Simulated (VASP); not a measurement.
# Zr (Im-3m) in VASP: further runs

Zr is run at these levels: PBE; tasks: single point.

Everything below comes from runs of VASP 6.6.1. Logs are shortened: lines on timing, memory, paths and dates and some standing lists are left out, and cuts for length are marked.

## (1) The cell of the first run

The structure is cubic, space group Im-3m (No. 229). Conventional cell: a = 3.485 Å, b = 3.485 Å, c = 3.485 Å, α = 90.00°, β = 90.00°, γ = 90.00°. Zr (site symmetry m-3m) has 14 Zr at 3.02 to 3.48 Å within 4.0 Å.

This isn't the form of Zr at room conditions, which is hcp.

## (2) Single point, PBE (strained)

INCAR

```
PREC = Accurate
ENCUT = 500
EDIFF = 1E-6
ISMEAR = 0
SIGMA = 0.1
LREAL = F
LASPH = T
NELM = 120
ALGO = Normal
ISIF = 2
LWAVE = F
LCHARG = T
GGA = PE
LELF = T
LVHAR = T
NBANDS = 12
GGA_COMPAT = F
```

KPOINTS

```
Automatic mesh
0
Gamma
  16 16 16
```

POSCAR

```
Zr
1.0
   -1.7424870000      1.7424870000      1.7424870000
    1.7424870000     -1.7424870000      1.7424870000
    1.7424870000      1.7424870000     -1.7424870000
Zr
1
Direct
    0.0000000000      0.0000000000      0.0000000000
```

Potentials or basis: VASP PAW PBE potentials, release 64 (Zr_sv).

Command:

```sh
> cat potpaw_PBE.64/Zr_sv/POTCAR > POTCAR
> mpirun -np 1 vasp_std > vasp.out
```

OUTCAR:

```text
PREC = Accurate
   ENCUT = 500
   EDIFF = 1E-6
   ISMEAR = 0
   LREAL = F
   LASPH = T
   NELM = 120
   ISIF = 2
   GGA = PE

 ion  position               nearest neighbor table
   1  0.000  0.000  0.000-

  LATTYP: Found a body centered cubic cell.
 ALAT       =     3.4849740000

  Lattice vectors:

 A1 = (  -1.7424870000,   1.7424870000,   1.7424870000)
 A2 = (   1.7424870000,  -1.7424870000,   1.7424870000)
 A3 = (   1.7424870000,   1.7424870000,  -1.7424870000)

Analysis of symmetry for initial positions (statically):
=====================================================================
 Subroutine PRICEL returns:
 Original cell was already a primitive cell.

 Routine SETGRP: Setting up the symmetry group for a
 body centered cubic supercell.

 Subroutine GETGRP returns: Found 48 space group operations
 (whereof 48 operations were pure point group operations)
 out of a pool of 48 trial point group operations.

The static configuration has the point symmetry O_h .

Analysis of symmetry for dynamics (positions and initial velocities):
=====================================================================
 Subroutine PRICEL returns:
 Original cell was already a primitive cell.

 Routine SETGRP: Setting up the symmetry group for a
 body centered cubic supercell.

 Subroutine GETGRP returns: Found 48 space group operations
 (whereof 48 operations were pure point group operations)
 out of a pool of 48 trial point group operations.

The dynamic configuration has the point symmetry O_h .

 Subroutine INISYM returns: Found 48 space group operations
 (whereof 48 operations are pure point group operations),
 and found     1 'primitive' translations

----------------------------------------------------------------------------------------

                                     Primitive cell

  volume of cell :      21.1626

  direct lattice vectors                    reciprocal lattice vectors
    -1.742487000  1.742487000  1.742487000     0.000000000  0.286946187  0.286946187
     1.742487000 -1.742487000  1.742487000     0.286946187  0.000000000  0.286946187
     1.742487000  1.742487000 -1.742487000     0.286946187  0.286946187  0.000000000

  length of vectors
     3.018076016  3.018076016  3.018076016     0.405803189  0.405803189  0.405803189

  position of ions in fractional coordinates (direct lattice)
     0.000000000  0.000000000  0.000000000

  ion indices of the primitive-cell ions
   primitive index   ion index
                 1           1

----------------------------------------------------------------------------------------

 KPOINTS: Automatic mesh

Automatic generation of k-mesh.
 Grid dimensions read from file:
 generate k-points for:   16   16   16

 Generating k-lattice:

  Cartesian coordinates                     Fractional coordinates (reciprocal lattice)
     0.000000000  0.017934137  0.017934137     0.062500000  0.000000000  0.000000000
     0.017934137  0.000000000  0.017934137     0.000000000  0.062500000  0.000000000
     0.017934137  0.017934137  0.000000000     0.000000000  0.000000000  0.062500000

  Length of vectors
     0.025362699  0.025362699  0.025362699

  Shift w.r.t. Gamma in fractional coordinates (k-lattice)
     0.000000000  0.000000000  0.000000000

 Subroutine IBZKPT returns following result:
 ===========================================

 Found    145 irreducible k-points:

 Following reciprocal coordinates:
            Coordinates               Weight
  0.000000  0.000000  0.000000      1.000000
  0.062500  0.000000  0.000000     12.000000
  0.125000  0.000000  0.000000     12.000000
  0.187500  0.000000  0.000000     12.000000
  0.250000  0.000000  0.000000     12.000000
  0.312500  0.000000  0.000000     12.000000
[... 16 lines left out ...]
  0.187500  0.187500  0.000000     24.000000
  0.250000  0.187500  0.000000     48.000000
 [... further k-points ...]
   k-points           NKPTS =    145   k-points in BZ     NKDIM =    145   number of bands    NBANDS=     12
   number of dos      NEDOS =    301   number of ions     NIONS =      1
   total plane-waves  NPLWV =  13824
   dimension x,y,z NGX =    24 NGY =   24 NGZ =   24
   dimension x,y,z NGXF=    48 NGYF=   48 NGZF=   48
   ions per type =               1
   NGX,Y,Z   is equivalent  to a cutoff of  13.22, 13.22, 13.22 a.u.
   NGXF,Y,Z  is equivalent  to a cutoff of  26.44, 26.44, 26.44 a.u.
 SYSTEM =  unknown system
   PREC   = accura    normal or accurate (medium, high low for compatibility)
   ISTART =      0    job   : 0-new  1-cont  2-samecut
   ICHARG =      2    charge: 1-file 2-atom 10-const
   ISPIN  =      1    spin polarized calculation?
   LNONCOLLINEAR =      F non collinear calculations
   LSORBIT =      F    spin-orbit coupling
   LASPH  =      T    aspherical Exc in radial PAW
   ENCUT  =  500.0 eV  36.75 Ry    6.06 a.u.   5.50  5.50  5.50*2*pi/ulx,y,z
   NELM   =    120;   NELMIN=  2; NELMDL= -5     # of ELM steps
   EDIFF  = 0.1E-05   stopping-criterion for ELM
   LREAL  =      F    real-space projection
   EDIFFG = 0.1E-04   stopping-criterion for IOM
   NSW    =      0    number of steps for IOM
   IBRION =     -1    ionic relax: 0-MD 1-quasi-New 2-CG
   NFREE  =      0    steps in history (QN), initial steepest desc. (CG)
   ISIF   =      2    stress and relaxation
   ISYM   =      2    0-nonsym 1-usesym 2-fastsym
   POTIM  = 0.5000    time-step for ionic-motion
   TEBEG  =    0.0;   TEEND  =   0.0 temperature during run
   PSTRESS=    0.0 pullay stress
   NELECT =      12.0000    total number of electrons
   NUPDOWN=      -1.0000    fix difference up-down
   EMIN   =  10.00;   EMAX   =-10.00  energy-range for DOS
   EFERMI =   0.00;   METHOD = LEGACY
   ISMEAR =     0;   SIGMA  =   0.10  broadening in eV -4-tet -1-fermi 0-gaus
   EFERMI_NEDOS =   21; number of points for ismear=-14 and -15
   IALGO  =     38    algorithm
   IMIX   =      4    mixing-type and parameters
     AMIX     =   0.40;   BMIX     =  1.00
     AMIX_MAG =   1.60;   BMIX_MAG =  1.00
  volume/ion in A,a.u.               =      21.16       142.81
  Fermi-wavevector in a.u.,A,eV,Ry     =   1.355020  2.560616 24.981374  1.836079
  Thomas-Fermi vector in A             =   2.482143
   LORBIT       =      0    0 simple, 1 ext, 2 COOP (PROOUT), +10 PAW based schemes
   GGA     = PE    functional components
   LHFCALC =     F    Hartree Fock is set to
   AEXX    =    0.0000 exact exchange contribution
   IVDW    =     0    specifies the selected vdW correction
   LEPSILON=     F    determine dielectric tensor
   LRPA    =     F    only Hartree local field effects (RPA)
 non-spin polarized calculation
 Gauss-broadening in eV      SIGMA  =   0.10
  energy-cutoff  :      500.00
  volume of cell :       21.16
 maximum number of plane-waves:       555
 NGX is ok and might be reduce to    24
   NGX = 11   NGY = 11   NGZ = 11

 number of electron      12.0000000 magnetization

 Free energy of the ion-electron system (eV)
  ---------------------------------------------------
  ext. energy  EPLUGINS =         0.00000000
  ---------------------------------------------------
  free energy    TOTEN  =        -8.40199148 eV

  energy without entropy =       -8.39348205  energy(sigma->0) =       -8.39773676

 E-fermi :   9.7910     XC(G=0): -11.5165

 val. band max:        9.7783185963   @ k =   0.3125   0.2500   0.1250
 cond. band min:       9.7926205938   @ k =   0.1875   0.1875   0.0000
 fundamental gap:      0.0143019975
 Fermi energy:         9.7909712675

 k-point     1 :       0.0000    0.0000    0.0000
  band No.  band energies     occupation
      1     -38.5124      2.00000
      2     -15.8669      2.00000
      3     -15.8669      2.00000
      4     -15.8669      2.00000
      5       4.3010      2.00000
      6      10.9704      0.00000
      7      10.9704      0.00000
      8      10.9704      0.00000
      9      13.7056      0.00000
     10      13.7056      0.00000
     11      22.5037      0.00000
     12      22.5037      0.00000

 k-point     2 :       0.0625    0.0000    0.0000
  band No.  band energies     occupation
      1     -38.5041      2.00000
      2     -15.9208      2.00000
      3     -15.8830      2.00000
      4     -15.8674      2.00000
      5       4.4502      2.00000
      6      10.8676      0.00000
      7      10.9373      0.00000
      8      11.1155      0.00000
      9      13.5385      0.00000
     10      13.7023      0.00000
     11      22.6419      0.00000
     12      22.7718      0.00000

 k-point     3 :       0.1250    0.0000    0.0000
  band No.  band energies     occupation
      1     -38.4803      2.00000
      2     -16.0722      2.00000
      3     -15.9284      2.00000
      4     -15.8689      2.00000
      5       4.8738      2.00000
      6      10.5920      0.00000
      7      10.7946      0.00000
      8      11.5448      0.00000
      9      13.2320      0.00000
     10      13.7050      0.00000
     11      22.9718      0.00000
     12      23.5407      0.00000

 k-point     4 :       0.1875    0.0000    0.0000
  band No.  band energies     occupation
      1     -38.4445      2.00000
      2     -16.2927      2.00000
      3     -15.9955      2.00000
      4     -15.8711      2.00000
      5       5.4954      2.00000
      6      10.2187      0.00000
      7      10.5059      0.00000
      8      12.2394      0.00000
      9      13.1022      0.00000
     10      13.7426      0.00000
     11      23.1823      0.00000
     12      24.7273      0.00000

 k-point     5 :       0.2500    0.0000    0.0000
  band No.  band energies     occupation
      1     -38.4020      2.00000
      2     -16.5446      2.00000
      3     -16.0736      2.00000
      4     -15.8738      2.00000
      5       6.1624      2.00000
      6       9.8250      0.63027
      7      10.2397      0.00000
      8      13.1649      0.00000
      9      13.2203      0.00000
     10      13.8414      0.00000
     11      22.8213      0.00000
     12      24.6261      0.00000

 k-point     6 :       0.3125    0.0000    0.0000
  band No.  band energies     occupation
      1     -38.3590      2.00000
      2     -16.7885      2.00000
      3     -16.1504      2.00000
      4     -15.8765      2.00000
      5       6.6393      2.00000
      6       9.4702      1.99999
      7      10.3075      0.00000
      8      13.4654      0.00000
      9      14.0090      0.00000
     10      14.2631      0.00000
     11      21.9667      0.00000
     12      23.6475      0.00000

 k-point     7 :       0.3750    0.0000    0.0000
  band No.  band energies     occupation
      1     -38.3223      2.00000
      2     -16.9894      2.00000
      3     -16.2146      2.00000
      4     -15.8789      2.00000
      5       6.7934      2.00000
      6       9.1939      2.00000
      7      10.8266      0.00000
      8      13.6887      0.00000
      9      14.2216      0.00000
     10      15.4254      0.00000
     11      21.0613      0.00000
     12      22.5362      0.00000

 k-point     8 :       0.4375    0.0000    0.0000
  band No.  band energies     occupation
      1     -38.2976      2.00000
      2     -17.1210      2.00000
      3     -16.2570      2.00000
      4     -15.8805      2.00000
      5       6.7706      2.00000
      6       9.0196      2.00000
      7      11.5024      0.00000
      8      13.7716      0.00000
      9      14.4144      0.00000
     10      16.4267      0.00000
     11      20.3978      0.00000
     12      21.7097      0.00000
[... 166 lines left out ...]
 k-point    20 :       0.3125    0.1250    0.0000
  band No.  band energies     occupation
      1     -38.3119      2.00000
      2     -16.9615      2.00000
      3     -16.2654      2.00000
      4     -15.9446      2.00000
      5       7.2126      2.00000
      6       9.2173      2.00000
      7      10.3038      0.00000
      8      13.3829      0.00000
      9      14.4868      0.00000
     10      16.0382      0.00000
     11      21.4684      0.00000
     12      22.5877      0.00000

 k-point    21 :       0.3750    0.1250   -0.0000
  band No.  band energies     occupation
      1     -38.2890      2.00000
      2     -17.0672      2.00000
      3     -16.3212      2.00000
      4     -15.9477      2.00000
      5       7.1871      2.00000
      6       9.0842      2.00000
      7      10.8424      0.00000
      8      13.5514      0.00000
      9      14.6481      0.00000
     10      17.0246      0.00000
     11      20.9076      0.00000
     12      21.5587      0.00000

 k-point    22 :       0.4375    0.1250    0.0000
  band No.  band energies     occupation
      1     -38.2810      2.00000
      2     -17.1040      2.00000
      3     -16.3408      2.00000
      4     -15.9488      2.00000
      5       7.1576      2.00000
      6       9.0387      2.00000
      7      11.0973      0.00000
      8      13.5642      0.00000
      9      14.7615      0.00000
     10      17.4454      0.00000
     11      20.6572      0.00000
     12      21.1746      0.00000

 k-point    23 :       0.1875    0.1875    0.0000
  band No.  band energies     occupation
      1     -38.3492      2.00000
      2     -16.7591      2.00000
      3     -16.1785      2.00000
      4     -15.9627      2.00000
      5       7.1388      2.00000
      6       9.4049      2.00000
      7       9.7926      0.98139
      8      12.9214      0.00000
      9      14.4033      0.00000
     10      14.8588      0.00000
     11      22.6349      0.00000
     12      24.1174      0.00000

 k-point    24 :       0.2500    0.1875    0.0000
  band No.  band energies     occupation
      1     -38.3153      2.00000
      2     -16.8881      2.00000
      3     -16.2867      2.00000
      4     -15.9801      2.00000
      5       7.5547      2.00000
      6       9.1867      2.00000
      7       9.8622      0.31398
      8      13.1477      0.00000
      9      14.5065      0.00000
     10      16.0738      0.00000
     11      21.7911      0.00000
     12      23.4782      0.00000

 [... further k-points ...]
[... 5 lines left out ...]
  --------------------------------------------------------------------------------------
  -------------------------------------------------------------------------------------
  Total        0.9976934      0.9976934      0.9976934      0.0000000      0.0000000      0.0000000
  in kB       75.5334019     75.5334019     75.5334019      0.0000000      0.0000000      0.0000000
  external PRESSURE =      75.5334019 kB  Pullay stress =       0.0000000 kB

 VOLUME and BASIS-vectors are now :
 -----------------------------------------------------------------------------
  energy-cutoff  :      500.00
  volume of cell :       21.16
      direct lattice vectors                 reciprocal lattice vectors
    -1.742487000  1.742487000  1.742487000     0.000000000  0.286946187  0.286946187
     1.742487000 -1.742487000  1.742487000     0.286946187  0.000000000  0.286946187
     1.742487000  1.742487000 -1.742487000     0.286946187  0.286946187  0.000000000

 POSITION                                       TOTAL-FORCE (eV/Angst)
 -----------------------------------------------------------------------------------
      0.00000      0.00000      0.00000        -0.000000      0.000000      0.000000
 -----------------------------------------------------------------------------------
    total drift:                                0.000000      0.000000     -0.000000

  FREE ENERGIE OF THE ION-ELECTRON SYSTEM (eV)
  ---------------------------------------------------
  free  energy   TOTEN  =        -8.4019914803 eV

  energy  without entropy=       -8.3934820453  energy(sigma->0) =       -8.39773676
```

It took 39 s on 1 thread of Intel Xeon 8259CL, shared host; peak memory 0.16 GiB.

Results:

```yaml
Free_energy: -8.4020 eV
Pressure: 7.6 GPa
Band_gap_on_the_k_mesh: zero (bands 6 and 7 overlap by 1.96 eV)
```

Caveat: the cell differs from its parent crystal (strained); the cell stands under pressure.

## (3) Single point, PBE

INCAR

```
SYSTEM = Zr
PREC     = Accurate       ! precision mode
ENCUT    = 500            ! plane-wave cutoff, eV
EDIFF    = 1E-6           ! SCF threshold, eV
ISMEAR   = 0              ! smearing method
SIGMA    = 0.1            ! smearing width, eV
LREAL    = .False.        ! projectors in reciprocal space
LASPH    = .True.         ! aspherical terms in the spheres
NELM     = 120            ! most SCF steps
ALGO     = Normal         ! electronic algorithm
ISIF     = 2              ! what is computed and relaxed
LWAVE    = .False.        ! write WAVECAR
LCHARG   = .False.        ! write CHGCAR
GGA      = PE             ! functional
NBANDS   = 12             ! bands
GGA_COMPAT= .False.
```

KPOINTS

```
regular mesh
0
Gamma
  16 16 16
  0 0 0
```

POSCAR is that of step 2.

Potentials or basis: VASP PAW PBE potentials, release 64 (Zr_sv).

Command:

```sh
> cat potpaw_PBE.64/Zr_sv/POTCAR > POTCAR
> mpirun -np 1 vasp_std > vasp.out
```

It took 34 s on 1 thread of Intel Xeon 8259CL, shared host; peak memory 0.16 GiB.

The run converged. Its results:

- Free energy: -8.4020 eV
- Pressure: 7.6 GPa
- Band gap on the k mesh: zero (bands 6 and 7 overlap by 1.96 eV)

Levels at points of the mesh, in eV from the Fermi level:
```
           k point  band 3  band 4  band 5  band 6  band 7  band 8  band 9  band 10
(0.00, 0.00, 0.00)  -25.66  -25.66   -5.49    1.18    1.18    1.18    3.91     3.91
(0.50, 0.00, 0.00)  -26.06  -25.67   -3.05   -0.83    2.04    3.96    4.70     7.07
(0.50, 0.50, 0.50)  -26.54  -26.54   -2.94   -2.94    6.28    6.28    6.28     8.17
```

Caveat: the cell stands under pressure.
